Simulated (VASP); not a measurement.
# KZnF3 (Pm-3m) in VASP: a series of runs, part 2 of 2

VASP 6.6.1. Earlier steps stand in the parts before.

**3. Single point, r2SCAN (14.04 Å³/atom)**

This run uses another cell than the first one, of 14.04 Å³/atom.

Input file POSCAR:

```
KZnF3
1.0
    4.1255248752      0.0000000000      0.0000000000
    0.0000000000      4.1255248752      0.0000000000
    0.0000000000      0.0000000000      4.1255248752
K Zn F
1 1 3
Direct
    0.0000000000      0.0000000000      0.0000000000
    0.5000000000      0.5000000000      0.5000000000
    0.5000000000      0.5000000000      0.0000000000
    0.0000000000      0.5000000000      0.5000000000
    0.5000000000      0.0000000000      0.5000000000
```

Input file INCAR.step1:

```
PREC = Accurate
ENCUT = 660
ISMEAR = 0
SIGMA = 0.01
LREAL = False
LASPH = True
NELM = 120
NBANDS = 29
GGA = PE
ALGO = Normal
EDIFF = 1E-5
LWAVE = True
LCHARG = False
GGA_COMPAT = False
```

Input file INCAR.step2:

```
PREC = Accurate
ENCUT = 660
EDIFF = 1E-6
ISMEAR = 0
SIGMA = 0.01
LREAL = False
LASPH = True
NELM = 120
ALGO = Normal
ISIF = 2
LWAVE = False
LCHARG = True
METAGGA = R2SCAN
LMIXTAU = True
LELF = True
LVHAR = True
NBANDS = 29
ISTART = 1
GGA_COMPAT = False
```

Input file KPOINTS:

```
regular mesh
0
Gamma
  6 6 6
```

Potentials or basis: VASP PAW PBE potentials, release 64 (K_sv, Zn, F).

Started as:

```bash
$ cat potpaw_PBE.64/K_sv/POTCAR potpaw_PBE.64/Zn/POTCAR potpaw_PBE.64/F/POTCAR > POTCAR
$ cp INCAR.step1 INCAR
$ mpirun -np 1 vasp_std > vasp.out
$ cp INCAR.step2 INCAR
$ mpirun -np 1 vasp_std > vasp.out
```

OUTCAR:

```text
PREC = Accurate
   ENCUT = 660
   EDIFF = 1E-6
   ISMEAR = 0
   LREAL = False
   LASPH = True
   NELM = 120
   ISIF = 2
   METAGGA = R2SCAN
   ISTART = 1

 ion  position               nearest neighbor table
   1  0.000  0.000  0.000-
   2  0.500  0.500  0.500-   3 2.06   4 2.06   5 2.06   3 2.06   5 2.06   4 2.06
   3  0.500  0.500  0.000-   2 2.06   2 2.06
   4  0.000  0.500  0.500-   2 2.06   2 2.06
   5  0.500  0.000  0.500-   2 2.06   2 2.06

[... 836 lines left out ...]
  --------------------------------------------------------------------------------------
  -------------------------------------------------------------------------------------
  Total       -1.8549705     -1.8549705     -1.8549705      0.0000000      0.0000000     -0.0000000
  in kB      -42.3262663    -42.3262663    -42.3262663      0.0000000      0.0000000     -0.0000000
  external PRESSURE =     -42.3262663 kB  Pullay stress =       0.0000000 kB

 VOLUME and BASIS-vectors are now :
 -----------------------------------------------------------------------------
  energy-cutoff  :      660.00
  volume of cell :       70.22
      direct lattice vectors                 reciprocal lattice vectors
     4.125524875  0.000000000  0.000000000     0.242393400  0.000000000  0.000000000
     0.000000000  4.125524875  0.000000000     0.000000000  0.242393400  0.000000000
     0.000000000  0.000000000  4.125524875     0.000000000  0.000000000  0.242393400

 POSITION                                       TOTAL-FORCE (eV/Angst)
 -----------------------------------------------------------------------------------
      0.00000      0.00000      0.00000         0.000000      0.000000      0.000000
      2.06276      2.06276      2.06276         0.000000      0.000000      0.000000
      2.06276      2.06276      0.00000         0.000000      0.000000      0.000000
      0.00000      2.06276      2.06276         0.000000      0.000000      0.000000
      2.06276      0.00000      2.06276         0.000000      0.000000      0.000000
 -----------------------------------------------------------------------------------
    total drift:                                0.000000      0.000000      0.000000

  FREE ENERGIE OF THE ION-ELECTRON SYSTEM (eV)
  ---------------------------------------------------
  free  energy   TOTEN  =       -38.3268824160 eV

  energy  without entropy=      -38.3268824160  energy(sigma->0) =      -38.32688242
```

OUTCAR.step1:

```text
PREC = Accurate
   ENCUT = 660
   ISMEAR = 0
   LREAL = False
   LASPH = True
[... 865 lines left out ...]
      2.06276      2.06276      2.06276         0.000000      0.000000      0.000000
      2.06276      2.06276      0.00000         0.000000      0.000000      0.000000
      0.00000      2.06276      2.06276         0.000000      0.000000      0.000000
      2.06276      0.00000      2.06276         0.000000      0.000000      0.000000
 -----------------------------------------------------------------------------------
    total drift:                                0.000000      0.000000      0.000000

  FREE ENERGIE OF THE ION-ELECTRON SYSTEM (eV)
  ---------------------------------------------------
  free  energy   TOTEN  =       -20.3415220911 eV

  energy  without entropy=      -20.3415220911  energy(sigma->0) =      -20.34152209
```

Wall time 4.5 min (1 thread of Intel Xeon (Emerald Rapids), shared host); peak memory 0.25 GiB.

Results:

| Item | Value |
| --- | --- |
| Free energy | -38.3269 eV |
| Pressure | -4.2 GPa |
| Band gap on the k mesh | 4.44 eV (least direct gap 6.09 eV) |

Levels at points of the mesh, in eV from the valence-band top:
```
           k point  band 18  band 19  band 20  band 21  band 22  band 23  band 24  band 25
(0.00, 0.00, 0.00)    -1.85    -1.66    -1.66    -1.66     4.44     9.54     9.54    10.13
(0.50, 0.00, 0.00)    -1.80    -1.57    -1.57    -1.48     7.07     8.98    10.45    11.92
(0.50, 0.50, 0.00)    -1.64    -1.64    -1.33     0.00     8.59    10.81    10.81    10.86
(0.50, 0.50, 0.50)    -1.31    -1.31     0.00     0.00     9.28     9.28     9.28    10.70
```

Caveat: the cell stands under tension; the PAW data sets were made with another functional, which shifts forces and pressure a little. r2SCAN opens gaps a little over a GGA but as a rule still falls short of measured ones.
